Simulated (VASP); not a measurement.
Set up this calculation in VASP 6.6.1, as the native input.

* Task: single point
* Functional: PBE
* Potentials or basis: VASP PAW PBE potentials, release 64 (Co, Si)
* Cutoff: 520 eV
* k mesh: 6 × 6 × 2
* Occupations: gaussian, width 0.2 eV
* Spin: no spin polarisation
* Dipole correction: no
* Further INCAR settings: ALGO = Normal; EDIFF = 1e-06; NBANDS = 46

The structure of CoSi2 lies in POSCAR:

```
CoSi2
1.0
    3.9509102716      0.0006041915     -0.0003090087
   -1.9749316403      3.4206988017      0.0000874580
    0.0005576112      0.0007926602     14.2017491709
Co Si
4 8
Direct
    0.3331478822      0.6668007192      0.0146243573
    0.3331181122      0.6667764566      0.5146336026
    0.6664400940      0.3334205709      0.4852271951
    0.6664811648      0.3334245168      0.9851994251
    0.0001776538      0.0000149060      0.2499307846
    0.0003284548     -0.0002166154      0.7499543529
    0.3337256778      0.6667873630      0.1673793050
    0.3337442962      0.6663732256      0.6673964695
    0.6664896807      0.3333188703      0.3325022360
    0.6667531159      0.3330448870      0.8324701058
    0.9997730149      1.0001105007      0.5004099868
   -0.0001791474      0.0001445994      0.0002721794
```

These files were run (other wordings do the same):

INCAR

```
  PREC = Accurate
  ENCUT = 520
  EDIFF = 1E-6
  ISMEAR = 0
  SIGMA = 0.2
  LREAL = False
  LASPH = True
  NELM = 60
  ALGO = Normal
  ISIF = 2
  LWAVE = False
  LCHARG = True
  GGA = PE
  LELF = True
  LVHAR = True
  NBANDS = 46
```

KPOINTS

```
Automatic mesh
0
Gamma
  6 6 2
```

Potentials or basis: VASP PAW PBE potentials, release 64 (Co, Si).

Run with:

```console
$ cat potpaw_PBE.64/Co/POTCAR potpaw_PBE.64/Si/POTCAR > POTCAR
$ mpirun -np 1 vasp_std > vasp.out
```

Results of the run:

```yaml
Pressure: -0.1 GPa
Largest_force: 0.047 eV/Å
Band_gap_on_the_k_mesh: zero (bands 34 and 35 overlap by 0.82 eV)
```

Caveat: the run has no spin polarisation.

Wall time 6.2 min on 1 thread of AMD EPYC 9R45 96-Core Processor (Zen 5), with other jobs on the host, peak memory 0.42 GiB.
